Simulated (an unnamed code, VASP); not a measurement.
# Two plane-wave programs on B

INCAR

```
SYSTEM = B
PREC = Accurate
ENCUT = 1230
EDIFF = 1E-7
ISMEAR = -1
SIGMA = 0.1
LREAL = .False.
LASPH = .True.
NELM = 120
ALGO = Normal
ISIF = 3
LWAVE = .False.
LCHARG = .False.
GGA = PS
IBRION = 2
NSW = 80
EDIFFG = -0.01
GGA_COMPAT = .False.
NELMIN = 4
```

Contents of KPOINTS:

```
regular mesh
0
Gamma
  17 17 9
  0 0 0
```

The input POSCAR:

```
B
1.0
    2.1005919712      0.0000000000      0.0000000000
   -1.0502959856      1.8191660100      0.0000000000
    0.0000000000      0.0000000000      3.4302666889
B
2
Direct
    0.3333333333      0.6666666667      0.2500000000
    0.6666666667      0.3333333333      0.7500000000
```

Input for the unnamed code:

```yaml
crystal:
  lattice:
    - [2.1005919712, 0.0, 0.0]
    - [-1.0502959856, 1.81916601, 0.0]
    - [0.0, 0.0, 3.4302666889]
  atoms:
    - { symbol: B, position: [0.3333333333, 0.6666666667, 0.25] }
    - { symbol: B, position: [0.6666666667, 0.3333333333, 0.75] }
hamiltonian:
  xc: pbesol
  pseudopotentials:
    kind: paw
    paw:
      B: "pseudopotentials/B.paw"
basis:
  ecutwfc: 420
  fft_grid_basis: typed
kpoints:
  mp_grid: { grid: [17, 17, 9], shift: [0, 0, 0] }
magnetization:
  spin_polarized: false
scf:
  occupations: { method: fermi_dirac, width: 0.1 }
relax:
  max_steps: 60
  f_tol: 0.01
  cell: {}
```

Alike in both runs: task relaxation of cell and atoms; functional PBEsol; k mesh 17 × 17 × 9; occupations fermi-dirac, width 0.1 eV; no spin polarisation.

```csv
,VASP,unnamed code
version,VASP 6.6.1,unnamed code
potentials or method,"VASP PAW PBE potentials, release 64 (B_h), cutoff 1230 eV","plane waves (420 eV) with PAW, scalar-relativistic"
valence electrons in the cell,6,6
```

|  | VASP | unnamed code | unnamed code less VASP |
| --- | --- | --- | --- |
| relaxed volume (Å³/atom) | 7.83 | 9.07 | +1.250 |
| relaxed length of the cell vector where the two differ most in proportion (Å) | 6.173 | 7.169 | +0.9953 |

VASP's potentials were made for PBE, not for PBEsol, and the unnamed code warns of the same on its side. One of these differences is far larger than is usual between the two programs; its cause wasn't traced.

Noted on VASP's run: the volume moved by over 15 %.
